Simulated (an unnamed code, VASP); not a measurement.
**BeS: VASP beside the unnamed code**

INCAR

```
SYSTEM = BeS
PREC = Accurate ; ENCUT = 520
EDIFF = 1E-6 ; ISMEAR = -1
SIGMA = 0.02 ; LREAL = .False.
LASPH = .True. ; NELM = 80
ALGO = Normal ; ISIF = 2
LWAVE = .False. ; LCHARG = .False.
GGA = PE ; NBANDS = 11
```

KPOINTS

```
regular mesh
0
Gamma
  10 10 10
  0 0 0
```

File POSCAR:

```
BeS
1.0
   -0.0657638974      2.4415715199      2.4415715199
    2.4415715199     -0.0657638974      2.4415715199
    2.4415715199      2.4415715199     -0.0657638974
Be S
1 1
Direct
   -0.0011243167     -0.0011243167     -0.0011243167
    0.2511243167      0.2511243167      0.2511243167
```

Input for the unnamed code:

```yaml
crystal:
  lattice:
    - [-0.0657638974, 2.4415715199, 2.4415715199]
    - [2.4415715199, -0.0657638974, 2.4415715199]
    - [2.4415715199, 2.4415715199, -0.0657638974]
  atoms:
    - { symbol: Be, position: [-0.0011243167, -0.0011243167, -0.0011243167] }
    - { symbol: S, position: [0.2511243167, 0.2511243167, 0.2511243167] }
kpoints:
  mp_grid: { grid: [10, 10, 10] }
  band_path:
    path:
      - [0.0, 0.0, 0.0]
      - [-0.5, -0.5, 0.0]
      - [-0.375, -0.375, 0.25]
      - [-0.375, 0.0, 0.375]
      - [0.0, 0.0, 0.5]
      - [-0.5, -0.25, 0.25]
      - [-0.0375, 0.0, 0.0375]
      - [0.0, 0.5, 0.5]
    npoints: 1
hamiltonian:
  xc: pbe
scf:
  occupations: { method: fermi_dirac, width: 0.02 }
  n_extra_bands: 4
output:
  forces: true
  stress: true
  eigenvalues: true
```

Change from the starting cell: epitaxial_111 strain +3.0%.

Alike in both runs: task single point; functional PBE; k mesh 10 × 10 × 10; occupations fermi-dirac, width 0.02 eV; no spin polarisation.

```csv
,VASP,unnamed code
version,VASP 6.6.1,unnamed code
potentials or method,"VASP PAW PBE potentials, release 64 (Be, S)","plane waves, PAW"
plane-wave cutoff (eV),520,420
valence electrons in the cell,8,8
```

VASP gave:

* gap on the k mesh at the Fermi level (eV): 3.07
* pressure (GPa): -3.7
* traceless stress, the component that is largest in VASP (GPa): 2.03
* rms of the force components (eV/Å): 0.009

Task: Which values does the unnamed code return?

Result: gap on the k mesh at the Fermi level (eV): 3.07; pressure (GPa): -3.7; traceless stress, the component that is largest in VASP (GPa): 2.03; rms of the force components (eV/Å): 0.008.

Atom by atom the forces differ by 0.001 eV/Å (rms over components).

How long it took:

- unnamed code: 1.2 s of wall time on 2 threads of an AMD EPYC 7R13 (Zen 3), started by `dft run input.yaml --threads 2 --pin off --max-ram 29491MiB --backend cpu --events-out ev --progress --plain --runs-dir out`.

Each time is that of a single run on a shared host, so it is rough. A time includes anything else that the run computed. The unnamed code was a development build.
